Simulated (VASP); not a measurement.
# Ga (Cmcm) in VASP: relaxation of cell and atoms with LDA

Aim: the relaxation of cell and atoms of Ga with LDA.

All numbers are computed with VASP 6.6.1; they aren't measurements. Logs are shortened: lines on timing, memory, paths and dates and some standing lists are left out, and cuts for length are marked.

## Step 1: The cell of the first run

The structure is orthorhombic, space group Cmcm (No. 63). The conventional cell has a = 2.699 Å, b = 7.788 Å, c = 3.294 Å, α = 90.00°, β = 90.00°, γ = 90.00°. Within 3.5 Å of Ga (site symmetry m2m) lie 10 Ga at 2.66 to 3.29 Å.

## Step 2: Relaxation of cell and atoms, LDA

INCAR

```
PREC     = Accurate       # precision mode
ENCUT    = 600            # plane-wave cutoff, eV
EDIFF    = 1E-6           # SCF threshold, eV
ISMEAR   = -1             # smearing method
SIGMA    = 0.15           # smearing width, eV
LREAL    = False          # projectors in reciprocal space
LASPH    = True           # aspherical terms in the spheres
NELM     = 100            # most SCF steps
ALGO     = Fast           # electronic algorithm
ISIF     = 3              # what is computed and relaxed
LWAVE    = False          # write WAVECAR
LCHARG   = False          # write CHGCAR
IBRION   = 2              # ionic algorithm
NSW      = 80             # ionic steps
EDIFFG   = -0.001         # ionic threshold
```

KPOINTS

```
regular mesh
0
Gamma
  16 16 14
```

POSCAR

```
Ga
1.0
    1.3494283346     -3.8941617471      0.0000000000
    1.3494283346      3.8941617471      0.0000000000
    0.0000000000      0.0000000000      3.2937486570
Ga
2
Direct
    0.8662689511      0.1337310489      0.2500000000
    0.1337310489      0.8662689511      0.7500000000
```

Potentials or basis: VASP PAW LDA potentials, release 64 (Ga_d).

Started as:

```sh
cat potpaw_LDA.64/Ga_d/POTCAR > POTCAR
mpirun -np 1 vasp_std > vasp.out
```

OUTCAR:

```text
PREC = Accurate
   ENCUT = 600
   EDIFF = 1E-6
   ISMEAR = -1
   LREAL = False
   LASPH = True
   NELM = 100
   ISIF = 3
   IBRION = 2
   NSW = 80
   EDIFFG = -0.001

 ion  position               nearest neighbor table
   1  0.866  0.134  0.250-   2 2.66   2 2.66   2 2.80   2 2.80   2 2.80   2 2.80
   2  0.134  0.866  0.750-   1 2.66   1 2.66   1 2.80   1 2.80   1 2.80   1 2.80

  LATTYP: Found a base centered orthorhombic cell.
 ALAT       =     2.6988566692
 B/A-ratio  =     2.8857862602
 C/A-ratio  =     1.2204237056

  Lattice vectors:

 A1 = (   1.3494283346,  -3.8941617471,   0.0000000000)
 A2 = (   1.3494283346,   3.8941617471,   0.0000000000)
 A3 = (   0.0000000000,   0.0000000000,   3.2937486570)

Analysis of symmetry for initial positions (statically):
=====================================================================
 Subroutine PRICEL returns:
 Original cell was already a primitive cell.

 Routine SETGRP: Setting up the symmetry group for a
 base centered orthorhombic supercell.

 Subroutine GETGRP returns: Found  8 space group operations
 (whereof  4 operations were pure point group operations)
 out of a pool of  8 trial point group operations.

The static configuration has the point symmetry C_2h.
 The point group associated with its full space group is D_2h.

Analysis of symmetry for dynamics (positions and initial velocities):
=====================================================================
 Subroutine PRICEL returns:
 Original cell was already a primitive cell.

 Routine SETGRP: Setting up the symmetry group for a
 base centered orthorhombic supercell.

 Subroutine GETGRP returns: Found  8 space group operations
 (whereof  4 operations were pure point group operations)
 out of a pool of  8 trial point group operations.

The dynamic configuration has the point symmetry C_2h.
 The point group associated with its full space group is D_2h.

 Subroutine INISYM returns: Found  8 space group operations
 (whereof  4 operations are pure point group operations),
 and found     1 'primitive' translations

----------------------------------------------------------------------------------------

                                     Primitive cell

  volume of cell :      34.6166

  direct lattice vectors                    reciprocal lattice vectors
     1.349428335 -3.894161747  0.000000000     0.370527272 -0.128397337  0.000000000
[... 111 lines left out ...]
   GGA     = CA    functional components
   LHFCALC =     F    Hartree Fock is set to
   AEXX    =    0.0000 exact exchange contribution
   IVDW    =     0    specifies the selected vdW correction
   LEPSILON=     F    determine dielectric tensor
   LRPA    =     F    only Hartree local field effects (RPA)
 conjugate gradient relaxation of ions
 non-spin polarized calculation
 RMM-DIIS sequential band-by-band and
  energy-cutoff  :      600.00
  volume of cell :       34.62
 maximum number of plane-waves:      1187
 NGX is ok and might be reduce to    36

--------------------------------------- Ionic step        1  -------------------------------------------

 number of electron      25.9999999 magnetization

 Free energy of the ion-electron system (eV)
  ---------------------------------------------------
  ext. energy  EPLUGINS =         0.00000000
  ---------------------------------------------------
  free energy    TOTEN  =        -7.19409784 eV

  energy without entropy =       -7.14634002  energy(sigma->0) =       -7.17021893

------------------------ aborting loop because EDIFF is reached ----------------------------------------

  FORCE on cell =-STRESS in cart. coord.  units (eV):
  Direction    XX          YY          ZZ          XY          YZ          ZX
  --------------------------------------------------------------------------------------
  -------------------------------------------------------------------------------------
  Total        0.0548439      0.0789202      0.0219760      0.0000000      0.0000000      0.0000000
  in kB        2.5383684      3.6527028      1.0171253      0.0000000      0.0000000      0.0000000
  external PRESSURE =       2.4027322 kB  Pullay stress =       0.0000000 kB
[... 89 lines left out ...]
  FREE ENERGIE OF THE ION-ELECTRON SYSTEM (eV)
  ---------------------------------------------------
  free  energy   TOTEN  =        -7.1942103168 eV

  energy  without entropy=       -7.1460244951  energy(sigma->0) =       -7.17011741

[... ionic steps 4 to 54 ...]

--------------------------------------- Ionic step       55  -------------------------------------------

 number of electron      25.9999998 magnetization

------------------------ aborting loop because EDIFF is reached ----------------------------------------
[... 67 lines left out ...]
--------------------------------------- Ionic step       57  -------------------------------------------

 number of electron      25.9999998 magnetization

 Free energy of the ion-electron system (eV)
  ---------------------------------------------------
  ext. energy  EPLUGINS =         0.00000000
  ---------------------------------------------------
  free energy    TOTEN  =        -7.19429448 eV

  energy without entropy =       -7.14627344  energy(sigma->0) =       -7.17028396

 E-fermi :   6.0677     XC(G=0): -11.7063

 val. band max:        6.0515637291   @ k =  -0.0625   0.0625   0.4286
 cond. band min:       6.0813726316   @ k =   0.1875   0.1250   0.2143
 fundamental gap:      0.0298089025
 Fermi energy:         6.0677069774

 k-point     1 :       0.0000    0.0000    0.0000
  band No.  band energies     occupation
      1      -9.3146      2.00000
      2      -9.3136      2.00000
      3      -9.2551      2.00000
      4      -9.2536      2.00000
      5      -8.9255      2.00000
      6      -8.9253      2.00000
[... 457 lines left out ...]
      4      -9.2326      2.00000
      5      -8.9339      2.00000
      6      -8.9286      2.00000
[... 9 lines left out ...]
     16      15.7910      0.00000
     17      16.2401      0.00000

 [... further k-points ...]

------------------------ aborting loop because EDIFF is reached ----------------------------------------

  FORCE on cell =-STRESS in cart. coord.  units (eV):
  Direction    XX          YY          ZZ          XY          YZ          ZX
  --------------------------------------------------------------------------------------
  -------------------------------------------------------------------------------------
  Total       -0.0011461     -0.0013783     -0.0007631      0.0000000     -0.0000000      0.0000000
  in kB       -0.0528499     -0.0635539     -0.0351891      0.0000000     -0.0000000      0.0000000
  external PRESSURE =      -0.0505309 kB  Pullay stress =       0.0000000 kB
[... 17 lines left out ...]
  FREE ENERGIE OF THE ION-ELECTRON SYSTEM (eV)
  ---------------------------------------------------
  free  energy   TOTEN  =        -7.1942944751 eV

  energy  without entropy=       -7.1462734411  energy(sigma->0) =       -7.17028396

 reached required accuracy - stopping structural energy minimisation
```

Run time: 67 min. Hardware: 1 thread of AMD EPYC 9R45 (Zen 5), shared host; peak memory 0.46 GiB.

What came out:

```
Free energy                           : -7.1943 eV
Relaxed volume                        : 17.37 Å³/atom
Relaxed cell                          : a = 4.137 Å, b = 4.137 Å, c = 3.288 Å, α = 90.00°, β = 90.00°, γ = 141.88°
Space group after relaxing (to 0.1 Å) : Cmcm (No. 63)
Energy gained by relaxing             : 0.1 meV/atom
Ionic steps                           : 57
Pressure after relaxing               : 0.0 GPa
Band gap on the k mesh                : zero (bands 13 and 14 overlap by 8.78 eV)
```

Step by step:
```
step  energy change (eV)  largest force (eV/Å)  pressure (GPa)  volume (Å³)
   1              0.0000                0.0033            0.24        34.62
   3             -0.0001                0.0004           -0.20        34.85
   5             -0.0001                0.0017           -0.05        34.80
   7             -0.0002                0.0025           -0.02        34.77
   9             -0.0002                0.0047            0.11        34.72
  11             -0.0002                0.0007           -0.01        34.74
  13             -0.0002                0.0000            0.05        34.74
  15             -0.0002                0.0001            0.02        34.75
  17             -0.0002                0.0001            0.13        34.75
  19             -0.0002                0.0002           -0.04        34.76
  21             -0.0002                0.0004           -0.02        34.74
  23             -0.0002                0.0002           -0.11        34.74
  25             -0.0002                0.0001            0.02        34.74
  27             -0.0002                0.0003            0.01        34.75
  29             -0.0002                0.0004           -0.16        34.75
  31             -0.0002                0.0002            0.01        34.75
  33             -0.0002                0.0009            0.01        34.74
  35             -0.0002                0.0006            0.15        34.74
  37             -0.0002                0.0002           -0.02        34.74
  39             -0.0002                0.0003            0.11        34.74
  41             -0.0002                0.0001           -0.01        34.74
  43             -0.0002                0.0000            0.03        34.74
  45             -0.0002                0.0000            0.01        34.74
  47             -0.0002                0.0000            0.01        34.75
  49             -0.0002                0.0000            0.11        34.75
  51             -0.0002                0.0000           -0.01        34.75
  53             -0.0002                0.0000           -0.02        34.75
  55             -0.0002                0.0000           -0.07        34.75
  57             -0.0002                0.0000           -0.01        34.75
```

Final structure:
```cif
data_structure
_symmetry_space_group_name_H-M 'P 1'
_symmetry_Int_Tables_number 1
_cell_length_a 4.1374
_cell_length_b 4.1374
_cell_length_c 3.2880
_cell_angle_alpha 90.000
_cell_angle_beta 90.000
_cell_angle_gamma 141.879
_cell_volume 34.75
loop_
_atom_site_label
_atom_site_type_symbol
_atom_site_fract_x
_atom_site_fract_y
_atom_site_fract_z
_atom_site_occupancy
Ga1 Ga 0.86636 0.13364 0.25000 1
Ga2 Ga 0.13364 0.86636 0.75000 1
```

The gap in the log of VASP goes by the Fermi energy; the results here count the filled bands.